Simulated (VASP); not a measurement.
# Ag (Im-3m) in VASP: single point with PBEsol

Aim: the single point of Ag with PBEsol.

Everything below comes from runs of VASP 6.6.1. Logs are shortened: lines on timing, memory, paths and dates and some standing lists are left out, and cuts for length are marked.

### Step 1. The cell of the first run

The structure is cubic, space group Im-3m (No. 229). The conventional cell has a = 3.303 Å, b = 3.303 Å, c = 3.303 Å, α = 90.00°, β = 90.00°, γ = 90.00°. Within 3.8 Å of Ag (site symmetry m-3m) lie 14 Ag at 2.86 to 3.30 Å.

This isn't the form of Ag at room conditions, which is fcc.

### Step 2. Single point, PBEsol

Input file INCAR:

```
ALGO = Normal ; EDIFF = 1E-6
ENCUT = 500 ; GGA = PS
GGA_COMPAT = False ; ISIF = 2
ISMEAR = -1 ; LASPH = True
LCHARG = False ; LREAL = False
LWAVE = False ; NBANDS = 12
NELM = 120 ; PREC = Accurate
SIGMA = 0.08
```

Input file KPOINTS:

```
k-points
0
Gamma
  16 16 16
```

Input file POSCAR:

```
Ag
1.0
   -1.6515218326      1.6515218326      1.6515218326
    1.6515218326     -1.6515218326      1.6515218326
    1.6515218326      1.6515218326     -1.6515218326
Ag
1
Direct
    0.0000000000      0.0000000000      0.0000000000
```

Potentials or basis: VASP PAW PBE potentials, release 64 (Ag).

Command:

```console
cat potpaw_PBE.64/Ag/POTCAR > POTCAR
mpirun -np 1 vasp_std > vasp.out
```

OUTCAR:

```text
EDIFF = 1E-6
   ENCUT = 500
   GGA = PS
   ISIF = 2
   ISMEAR = -1
   LASPH = True
   LREAL = False
   NELM = 120
   PREC = Accurate

 ion  position               nearest neighbor table
   1  0.000  0.000  0.000-

  LATTYP: Found a body centered cubic cell.
 ALAT       =     3.3030436652

  Lattice vectors:

 A1 = (  -1.6515218326,   1.6515218326,   1.6515218326)
 A2 = (   1.6515218326,  -1.6515218326,   1.6515218326)
 A3 = (   1.6515218326,   1.6515218326,  -1.6515218326)

Analysis of symmetry for initial positions (statically):
=====================================================================
 Subroutine PRICEL returns:
 Original cell was already a primitive cell.

 Routine SETGRP: Setting up the symmetry group for a
 body centered cubic supercell.

 Subroutine GETGRP returns: Found 48 space group operations
 (whereof 48 operations were pure point group operations)
 out of a pool of 48 trial point group operations.

The static configuration has the point symmetry O_h .

Analysis of symmetry for dynamics (positions and initial velocities):
=====================================================================
 Subroutine PRICEL returns:
 Original cell was already a primitive cell.

 Routine SETGRP: Setting up the symmetry group for a
 body centered cubic supercell.

 Subroutine GETGRP returns: Found 48 space group operations
 (whereof 48 operations were pure point group operations)
 out of a pool of 48 trial point group operations.

The dynamic configuration has the point symmetry O_h .

 Subroutine INISYM returns: Found 48 space group operations
 (whereof 48 operations are pure point group operations),
 and found     1 'primitive' translations

----------------------------------------------------------------------------------------

                                     Primitive cell

  volume of cell :      18.0183

  direct lattice vectors                    reciprocal lattice vectors
    -1.651521833  1.651521833  1.651521833     0.000000000  0.302751069  0.302751069
     1.651521833 -1.651521833  1.651521833     0.302751069  0.000000000  0.302751069
     1.651521833  1.651521833 -1.651521833     0.302751069  0.302751069  0.000000000

  length of vectors
     2.860519724  2.860519724  2.860519724     0.428154668  0.428154668  0.428154668

[... 81 lines left out ...]
   NSW    =      0    number of steps for IOM
   IBRION =     -1    ionic relax: 0-MD 1-quasi-New 2-CG
   NFREE  =      0    steps in history (QN), initial steepest desc. (CG)
   ISIF   =      2    stress and relaxation
   ISYM   =      2    0-nonsym 1-usesym 2-fastsym
   POTIM  = 0.5000    time-step for ionic-motion
   TEBEG  =    0.0;   TEEND  =   0.0 temperature during run
   PSTRESS=    0.0 pullay stress
   NELECT =      11.0000    total number of electrons
   NUPDOWN=      -1.0000    fix difference up-down
   EMIN   =  10.00;   EMAX   =-10.00  energy-range for DOS
   EFERMI =   0.00;   METHOD = LEGACY
   ISMEAR =    -1;   SIGMA  =   0.08  broadening in eV -4-tet -1-fermi 0-gaus
   EFERMI_NEDOS =   21; number of points for ismear=-14 and -15
   IALGO  =     38    algorithm
   IMIX   =      4    mixing-type and parameters
     AMIX     =   0.40;   BMIX     =  1.00
     AMIX_MAG =   1.60;   BMIX_MAG =  1.00
  volume/ion in A,a.u.               =      18.02       121.59
  Fermi-wavevector in a.u.,A,eV,Ry     =   1.388784  2.624421 26.241847  1.928721
  Thomas-Fermi vector in A             =   2.512877
   LORBIT       =      0    0 simple, 1 ext, 2 COOP (PROOUT), +10 PAW based schemes
   GGA     = PS    functional components
   LHFCALC =     F    Hartree Fock is set to
   AEXX    =    0.0000 exact exchange contribution
   IVDW    =     0    specifies the selected vdW correction
   LEPSILON=     F    determine dielectric tensor
   LRPA    =     F    only Hartree local field effects (RPA)
 non-spin polarized calculation
  energy-cutoff  :      500.00
  volume of cell :       18.02
 maximum number of plane-waves:       472
 NGX is ok and might be reduce to    24
   NGX = 11   NGY = 11   NGZ = 11

 number of electron      11.0000003 magnetization

 Free energy of the ion-electron system (eV)
  ---------------------------------------------------
  ext. energy  EPLUGINS =         0.00000000
  ---------------------------------------------------
  free energy    TOTEN  =        -3.24135763 eV

  energy without entropy =       -3.23212830  energy(sigma->0) =       -3.23674296

 E-fermi :   7.5042     XC(G=0): -12.0849

 val. band max:        7.4977801368   @ k =   0.5000   0.0000   0.0000
 cond. band min:       7.5494194136   @ k =   0.4375   0.0625   0.0000
 fundamental gap:      0.0516392769
 Fermi energy:         7.5042352954

 k-point     1 :       0.0000    0.0000    0.0000
  band No.  band energies     occupation
      1       0.0655      2.00000
      2       2.8053      2.00000
      3       2.8053      2.00000
      4       2.8053      2.00000
      5       4.0374      2.00000
      6       4.0374      2.00000
      7      25.2302      0.00000
      8      25.2302      0.00000
      9      25.2302      0.00000
     10      30.6945      0.00000
     11      30.6945      0.00000
     12      30.6945      0.00000
[... 331 lines left out ...]
 k-point    24 :       0.2500    0.1875   -0.0000
  band No.  band energies     occupation
      1       1.9517      2.00000
      2       2.4108      2.00000
      3       3.1612      2.00000
      4       3.8346      2.00000
      5       4.2347      2.00000
      6       6.3462      2.00000
      7      15.9153      0.00000
      8      17.6487      0.00000
      9      22.0186      0.00000
     10      26.9102      0.00000
     11      29.8812      0.00000
     12      32.3935      0.00000

 [... further k-points ...]

------------------------ aborting loop because EDIFF is reached ----------------------------------------

  FORCE on cell =-STRESS in cart. coord.  units (eV):
  Direction    XX          YY          ZZ          XY          YZ          ZX
  --------------------------------------------------------------------------------------
  -------------------------------------------------------------------------------------
  Total       -0.7555312     -0.7555312     -0.7555312     -0.0000000     -0.0000000     -0.0000000
  in kB      -67.1815493    -67.1815493    -67.1815493     -0.0000000     -0.0000000     -0.0000000
  external PRESSURE =     -67.1815493 kB  Pullay stress =       0.0000000 kB

 VOLUME and BASIS-vectors are now :
 -----------------------------------------------------------------------------
  energy-cutoff  :      500.00
  volume of cell :       18.02
      direct lattice vectors                 reciprocal lattice vectors
    -1.651521833  1.651521833  1.651521833     0.000000000  0.302751069  0.302751069
     1.651521833 -1.651521833  1.651521833     0.302751069  0.000000000  0.302751069
     1.651521833  1.651521833 -1.651521833     0.302751069  0.302751069  0.000000000

 POSITION                                       TOTAL-FORCE (eV/Angst)
 -----------------------------------------------------------------------------------
      0.00000      0.00000      0.00000        -0.000000      0.000000     -0.000000
 -----------------------------------------------------------------------------------
    total drift:                               -0.000000      0.000000      0.000000

  FREE ENERGIE OF THE ION-ELECTRON SYSTEM (eV)
  ---------------------------------------------------
  free  energy   TOTEN  =        -3.2413576279 eV

  energy  without entropy=       -3.2321283017  energy(sigma->0) =       -3.23674296
```

OSZICAR:

```text
N       E                     dE             d eps       ncg     rms          rms(c)
DAV:   1     0.507315500136E+02    0.50732E+02   -0.52984E+03  3520   0.796E+02
DAV:   2    -0.276232557835E+01   -0.53494E+02   -0.50738E+02  4000   0.190E+02
DAV:   3    -0.356821093309E+01   -0.80589E+00   -0.80536E+00  4032   0.248E+01
DAV:   4    -0.357059391753E+01   -0.23830E-02   -0.23829E-02  3952   0.141E+00
DAV:   5    -0.357061311491E+01   -0.19197E-04   -0.19197E-04  3972   0.115E-01    0.484E+00
DAV:   6    -0.325192301268E+01    0.31869E+00   -0.13894E+00  3756   0.103E+01    0.302E+00
DAV:   7    -0.324481223371E+01    0.71108E-02   -0.55420E-03  3896   0.748E-01    0.175E+00
DAV:   8    -0.324134671333E+01    0.34655E-02   -0.68605E-04  3936   0.184E-01    0.594E-02
DAV:   9    -0.324135557285E+01   -0.88595E-05   -0.95028E-06  3880   0.237E-02    0.143E-02
DAV:  10    -0.324135769679E+01   -0.21239E-05   -0.19910E-06  4040   0.124E-02    0.156E-03
DAV:  11    -0.324135762787E+01    0.68922E-07   -0.46703E-08  1960   0.178E-03
   1 F= -.32413576E+01 E0= -.32367430E+01  d E =-.922933E-02
```

It took 12 s on 1 thread of Intel Xeon 8481C, shared host; peak memory 0.16 GiB.

What came out:

```yaml
Free_energy: -3.2414 eV
Pressure: -6.7 GPa
Band_gap_on_the_k_mesh: zero (an odd number of electrons rules out a gap without spin polarisation)
```

Caveat: the cell stands under tension; the PAW data sets were made with another functional, which shifts forces and pressure a little.

The gap in the log of VASP goes by the Fermi energy; the results here count the filled bands.